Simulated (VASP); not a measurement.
Here is a VASP 6.6.1 calculation.

Contents of INCAR:

```
SYSTEM = KAgF2
ALGO = Normal
EDIFF = 1E-6
ENCUT = 520
GGA = PE
ISIF = 2
ISMEAR = -1
LASPH = .TRUE.
LCHARG = .FALSE.
LREAL = .FALSE.
LWAVE = .FALSE.
NBANDS = 25
NELM = 100
PREC = Accurate
SIGMA = 0.02
```

File KPOINTS:

```
k-points
0
G
  8 8 8
  0 0 0
```

Contents of POSCAR:

```
KAgF2
1.0
    1.7939892595      0.9992479869      5.7317521335
   -1.8572302363      1.1087845718      5.7317521335
    0.0632409768     -2.1080325588      5.7317521335
K Ag F
1 1 2
Direct
    1.0000000000      0.0000000000      0.0000000000
    0.5000000000      0.5000000000      0.5000000000
    0.2296532577      0.2569836675      0.2458083915
    0.7703467423      0.7430163325      0.7541916085
```

Potentials or basis: VASP PAW PBE potentials, release 64 (K_sv, Ag, F).

Command:

```sh
$ cat potpaw_PBE.64/K_sv/POTCAR potpaw_PBE.64/Ag/POTCAR potpaw_PBE.64/F/POTCAR > POTCAR
$ mpirun -np 1 vasp_std > vasp.out
```

(1) Estimate the largest force.

(2) What does it give for the band gap on the k mesh?

## Answers

(1) 0.059 eV/Å.

(2) 1.67 eV, indirect (least direct gap 1.75 eV).

Caveat: the cell differs from its parent crystal (shear xy strain -6.0%).

Run time: the PBE single point behind this (4 atoms in its input) took 15 min of wall time on one MPI rank of Intel Xeon Platinum 8488C (Sapphire Rapids). The host was shared with other jobs.
